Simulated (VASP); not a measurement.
# CuNi3 in VASP: further runs, part 2 of 2

VASP 6.6.1.

**3. Single point, PBEsol, collinear spin, ferromagnetic start (10.34 Å³/atom)**

This run uses another cell than the first one, of 10.34 Å³/atom.

File INCAR:

```
SYSTEM = CuNi3
PREC = Accurate ; ENCUT = 520
EDIFF = 1E-6 ; ISMEAR = -1
SIGMA = 0.05 ; LREAL = .FALSE.
LASPH = .TRUE. ; NELM = 150
ALGO = Fast ; ISIF = 2
LWAVE = .FALSE. ; LCHARG = .TRUE.
ISPIN = 2 ; MAGMOM = 0.6 1 1 1
LORBIT = 11 ; LMAXMIX = 4
GGA = PS ; LELF = .TRUE.
LVHAR = .TRUE. ; NBANDS = 32
```

File KPOINTS:

```
regular mesh
0
G
  12 12 4
  0 0 0
```

File POSCAR:

```
CuNi3
1.0
    1.3667302939     -1.9465884543      0.0000000000
    1.3667302939      1.9465884543      0.0000000000
    0.0000000000      0.0000000000      7.7729040998
Cu Ni
1 3
Direct
    0.0000000000      0.0000000000      0.0000000000
    0.5000000000      0.5000000000      0.2546860000
    0.0000000000      0.0000000000      0.5000000000
    0.5000000000      0.5000000000      0.7453140000
```

Potentials or basis: VASP PAW PBE potentials, release 64 (Cu, Ni).

Run with:

```console
$ cat potpaw_PBE.64/Cu/POTCAR potpaw_PBE.64/Ni/POTCAR > POTCAR
$ mpirun -np 1 vasp_std > vasp.out
```

Run time: 4.4 min. Hardware: 1 thread of Intel Xeon Platinum 8488C (Sapphire Rapids), shared host; peak memory 0.34 GiB.

Results (log left out):

```
Free energy                                           : -22.3418 eV
Pressure                                              : 6.6 GPa
Largest force                                         : 0.063 eV/Å
Net moment                                            : 1.15 μB per cell
Site moments                                          : Cu +0.02; Ni +0.34, +0.46 (each value once) μB
Valence electrons inside the program's atomic spheres : Cu 10.14; Ni 9.43, 9.45 (each value once)
```

Forces on the atoms (eV/Å):
```
Cu   0.000  0.000  0.000
Ni   0.000  0.000 -0.063
Ni   0.000  0.000  0.000
Ni   0.000  0.000  0.063
```

Stress tensor (GPa, compression positive):
```
5.89 0.00 0.00
0.00 6.46 0.00
0.00 0.00 7.53
```

Levels at points of the mesh, in eV from the Fermi level:
Spin up:
| k point | band 17 | band 18 | band 19 | band 20 | band 21 | band 22 | band 23 | band 24 | band 25 | band 26 |
| --- | --- | --- | --- | --- | --- | --- | --- | --- | --- | --- |
| (0.00, 0.00, 0.00) | -1.02 | -0.99 | -0.84 | -0.82 | -0.65 | -0.62 | -0.02 | 0.00 | 6.51 | 15.88 |
| (0.50, 0.00, 0.00) | -0.62 | -0.49 | -0.25 | -0.13 | 0.09 | 0.10 | 1.55 | 1.97 | 6.40 | 6.71 |
| (0.50, 0.50, 0.00) | -0.27 | -0.10 | -0.08 | 0.08 | 0.14 | 4.63 | 4.74 | 6.19 | 7.28 | 7.42 |
| (0.00, 0.00, 0.50) | -0.99 | -0.96 | -0.89 | -0.82 | -0.68 | -0.64 | -0.63 | -0.20 | 9.42 | 10.26 |
| (0.50, 0.00, 0.50) | -0.80 | -0.47 | -0.46 | -0.42 | 0.76 | 1.31 | 1.48 | 1.59 | 7.27 | 7.59 |
| (0.50, 0.50, 0.50) | -0.54 | -0.11 | 0.09 | 0.13 | 1.87 | 1.93 | 6.18 | 7.00 | 7.53 | 8.01 |
Spin down:
```csv
k point,band 16,band 17,band 18,band 19,band 20,band 21,band 22,band 23,band 24,band 25
"(0.00, 0.00, 0.00)",-0.69,-0.66,-0.57,-0.51,-0.42,-0.34,-0.29,-0.02,0.49,6.69
"(0.50, 0.00, 0.00)",-0.40,-0.30,-0.16,-0.11,0.10,0.14,0.53,1.84,2.24,6.57
"(0.50, 0.50, 0.00)",-0.10,0.17,0.20,0.44,0.53,0.64,4.72,4.81,6.29,7.49
"(0.00, 0.00, 0.50)",-1.33,-0.64,-0.59,-0.52,-0.42,-0.33,-0.31,-0.30,0.33,9.49
"(0.50, 0.00, 0.50)",-0.49,-0.46,-0.12,-0.06,-0.04,0.77,1.59,1.83,1.83,7.35
"(0.50, 0.50, 0.50)",-0.14,-0.06,0.43,0.53,0.64,1.92,2.06,6.28,7.23,7.58
```

Caveat: the cell stands under pressure; the PAW data sets were made with another functional, which shifts forces and pressure a little.

**4. Single point, LDA, collinear spin, ferromagnetic start**

This run uses another cell than the first one, of 11.00 Å³/atom.

File INCAR:

```
SYSTEM = CuNi3
PREC     = Accurate       ! precision mode
ENCUT    = 520            ! plane-wave cutoff, eV
EDIFF    = 1E-7           ! SCF threshold, eV
ISMEAR   = -1             ! smearing method
SIGMA    = 0.05           ! smearing width, eV
LREAL    = .False.        ! projectors in reciprocal space
LASPH    = .True.         ! aspherical terms in the spheres
NELM     = 150            ! most SCF steps
ALGO     = Fast           ! electronic algorithm
ISIF     = 2              ! what is computed and relaxed
LWAVE    = .False.        ! write WAVECAR
LCHARG   = .False.        ! write CHGCAR
ISPIN    = 2              ! spin polarisation
MAGMOM   = 0.6 1 1 1      ! initial moments
LORBIT   = 11             ! projections on sites
LMAXMIX  = 4              ! l up to which the mixer works
GGA      = CA             ! functional
NBANDS   = 32             ! bands
```

File KPOINTS:

```
Automatic mesh
0
Gamma
  12 12 4
  0 0 0
```

File POSCAR:

```
CuNi3
1.0
    1.3952120000     -1.9871540000      0.0000000000
    1.3952120000      1.9871540000      0.0000000000
    0.0000000000      0.0000000000      7.9348860000
Cu Ni
1 3
Direct
    0.0000000000      0.0000000000      0.0000000000
    0.5000000000      0.5000000000      0.2546860000
    0.0000000000      0.0000000000      0.5000000000
    0.5000000000      0.5000000000      0.7453140000
```

Potentials or basis: VASP PAW LDA potentials, release 64 (Cu, Ni).

Run with:

```console
$ cat potpaw_LDA.64/Cu/POTCAR potpaw_LDA.64/Ni/POTCAR > POTCAR
$ mpirun -np 1 vasp_std > vasp.out
```

Wall time 13 min (1 thread of Intel Xeon 8259CL, shared host); peak memory 0.34 GiB.

The run converged. Its results:

| Property | Result |
| --- | --- |
| Free energy | -23.9910 eV |
| Pressure | -13.2 GPa |
| Largest force | 0.044 eV/Å |
| Net moment | 1.09 μB per cell |
| Site moments | Cu +0.01; Ni +0.32, +0.44 (each value once) μB |
| Valence electrons inside the program's atomic spheres | Cu 10.07; Ni 9.32, 9.34 (each value once) |

Forces on the atoms (eV/Å):
```
Cu   0.000  0.000  0.000
Ni   0.000  0.000  0.044
Ni   0.000  0.000  0.000
Ni   0.000  0.000 -0.044
```

Stress tensor (GPa, compression positive):
```
-13.81   0.00   0.00
  0.00 -13.32   0.00
  0.00   0.00 -12.39
```

Levels at points of the mesh, in eV from the Fermi level:
Spin up:
```tsv
k point	band 18	band 19	band 20	band 21	band 22	band 23	band 24	band 25
(0.00, 0.00, 0.00)	-0.90	-0.76	-0.74	-0.59	-0.55	0.01	0.16	6.10
(0.50, 0.00, 0.00)	-0.44	-0.24	0.05	0.09	0.27	1.48	1.89	5.98
(0.50, 0.50, 0.00)	-0.08	0.09	0.09	0.14	4.49	4.60	5.80	6.86
(0.00, 0.00, 0.50)	-0.87	-0.80	-0.74	-0.63	-0.58	-0.56	-0.16	8.99
(0.50, 0.00, 0.50)	-0.42	-0.41	-0.37	0.75	1.29	1.46	1.56	6.86
(0.50, 0.50, 0.50)	-0.08	0.09	0.14	1.88	1.92	5.80	6.57	7.26
```
Spin down:
| k point | band 18 | band 19 | band 20 | band 21 | band 22 | band 23 |
| --- | --- | --- | --- | --- | --- | --- |
| (0.00, 0.00, 0.00) | -0.51 | -0.46 | -0.36 | -0.30 | -0.25 | 0.18 |
| (0.50, 0.00, 0.00) | -0.13 | 0.07 | 0.10 | 0.29 | 0.46 | 1.73 |
| (0.50, 0.50, 0.00) | 0.15 | 0.37 | 0.46 | 0.56 | 4.58 | 4.68 |
| (0.00, 0.00, 0.50) | -0.52 | -0.48 | -0.36 | -0.32 | -0.29 | -0.26 |
| (0.50, 0.00, 0.50) | -0.11 | -0.05 | -0.03 | 0.77 | 1.52 | 1.76 |
| (0.50, 0.50, 0.50) | 0.37 | 0.46 | 0.56 | 1.94 | 2.05 | 5.88 |

Caveat: the cell stands under tension.

**5. Single point, PBEsol, collinear spin, ferromagnetic start (atoms moved at random)**

File INCAR:

```
PREC = Accurate
ENCUT = 520
EDIFF = 1E-6
ISMEAR = -1
SIGMA = 0.05
LREAL = False
LASPH = True
NELM = 150
ALGO = Normal
ISIF = 2
LWAVE = False
LCHARG = False
ISPIN = 2
MAGMOM = 0.6 1 1 1
LORBIT = 11
LMAXMIX = 4
GGA = PS
NBANDS = 32
```

File KPOINTS:

```
Automatic mesh
0
Gamma
  12 12 4
```

File POSCAR:

```
CuNi3
1.0
    1.3952120000     -1.9871540000      0.0000000000
    1.3952120000      1.9871540000      0.0000000000
    0.0000000000      0.0000000000      7.9348860000
Cu Ni
1 3
Direct
   -0.0076750000     -0.0026480000      0.0008800000
    0.5092990000      0.5218610000      0.2518520000
    0.0291570000      0.0105270000      0.4938950000
    0.4825950000      0.5016740000      0.7446630000
```

Potentials or basis: VASP PAW PBE potentials, release 64 (Cu, Ni).

Run with:

```console
$ cat potpaw_PBE.64/Cu/POTCAR potpaw_PBE.64/Ni/POTCAR > POTCAR
$ mpirun -np 1 vasp_std > vasp.out
```

Run time: 14 min. Hardware: 1 thread of Oxide Virtual Turin-like, shared host; peak memory 0.6 GiB.

It converged, with:

- Free energy: -22.3238 eV
- Pressure: -6.0 GPa
- Largest force: 0.371 eV/Å
- Net moment: 1.28 μB per cell
- Site moments: Cu +0.01; Ni +0.38, +0.51, +0.39 μB
- Valence electrons inside the program's atomic spheres: Cu 10.06; Ni 9.34, 9.32, 9.29

Forces on the atoms (eV/Å):
```
Cu   0.115  0.000 -0.218
Ni  -0.091  0.020  0.047
Ni  -0.183 -0.043  0.320
Ni   0.160  0.023 -0.149
```

Stress tensor (GPa, compression positive):
```
-6.79  0.04 -0.09
 0.04 -6.03  0.00
-0.09  0.00 -5.04
```

Levels at points of the mesh, in eV from the Fermi level:
Spin up:
```tsv
k point	band 18	band 19	band 20	band 21	band 22	band 23	band 24	band 25
(0.00, 0.00, 0.00)	-0.97	-0.83	-0.80	-0.66	-0.60	-0.09	0.07	6.04
(0.50, 0.00, 0.00)	-0.50	-0.31	-0.02	-0.02	0.22	1.39	1.83	5.92
(0.00, 0.50, 0.00)	-0.50	-0.32	-0.02	0.00	0.19	1.40	1.81	5.93
(0.50, 0.50, 0.00)	-0.18	0.00	0.05	0.07	4.41	4.51	5.77	6.79
(0.00, 0.00, 0.50)	-0.96	-0.87	-0.79	-0.67	-0.65	-0.60	-0.28	8.96
(0.50, 0.00, 0.50)	-0.50	-0.48	-0.44	0.71	1.19	1.29	1.58	6.80
(0.00, 0.50, 0.50)	-0.51	-0.48	-0.44	0.70	1.21	1.37	1.48	6.83
(0.50, 0.50, 0.50)	-0.18	0.01	0.05	1.76	1.89	5.76	6.43	7.22
```
Spin down:
```
           k point  band 17  band 18  band 19  band 20  band 21  band 22  band 23  band 24
(0.00, 0.00, 0.00)    -0.58    -0.52    -0.44    -0.36    -0.29    -0.23     0.06     0.45
(0.50, 0.00, 0.00)    -0.27    -0.11    -0.03     0.12     0.18     0.52     1.70     2.13
(0.00, 0.50, 0.00)    -0.26    -0.10    -0.03     0.12     0.18     0.50     1.70     2.11
(0.50, 0.50, 0.00)     0.18     0.25     0.42     0.52     0.60     4.50     4.58     5.87
(0.00, 0.00, 0.50)    -0.58    -0.53    -0.47    -0.36    -0.28    -0.26    -0.23     0.31
(0.50, 0.00, 0.50)    -0.35    -0.09    -0.04    -0.01     0.72     1.51     1.62     1.87
(0.00, 0.50, 0.50)    -0.33    -0.09    -0.04    -0.01     0.71     1.52     1.72     1.75
(0.50, 0.50, 0.50)    -0.01     0.42     0.52     0.60     1.85     2.00     5.86     6.67
```

Caveat: the cell differs from its parent crystal (atoms moved at random); the cell stands under tension; the PAW data sets were made with another functional, which shifts forces and pressure a little.

**6. The runs side by side**

| level | potentials or basis | cell | gap on the mesh (eV) | pressure (GPa) | moment (μB) | largest force (eV/Å) |
| --- | --- | --- | --- | --- | --- | --- |
| PBEsol | VASP PAW PBE potentials, release 64 (Cu, Ni) | a = 2.476, b = 2.476, c = 8.091 Å, angles 90.0, 90.0, 109.9°, 4 atoms, atomic positions A | none | -14.7 | 1.42 | 0.09 |
| PBEsol | VASP PAW PBE potentials, release 64 (Cu, Ni) | a = 2.378, b = 2.378, c = 7.773 Å, angles 90.0, 90.0, 109.9°, 4 atoms, atomic positions A | none | 6.6 | 1.15 | 0.06 |
| LDA | VASP PAW LDA potentials, release 64 (Cu, Ni) | a = 2.428, b = 2.428, c = 7.935 Å, angles 90.0, 90.0, 109.9°, 4 atoms, atomic positions A | none | -13.2 | 1.09 | 0.04 |
| PBEsol | VASP PAW PBE potentials, release 64 (Cu, Ni) | a = 2.428, b = 2.428, c = 7.935 Å, angles 90.0, 90.0, 109.9°, 4 atoms, atomic positions B | none | -6.0 | 1.28 | 0.37 |

Alike in all rows: task single point; spin collinear, ferromagnetic start; k mesh 12 × 12 × 4; cutoff (eV) 520; smearing fermi-dirac 0.05 eV.

Caveats: the cell stands under tension (at least some runs); the PAW data sets were made with another functional, which shifts forces and pressure a little (at least some runs); the cell stands under pressure (at least some runs).

Absolute energies hang on the potentials; compare differences alone.
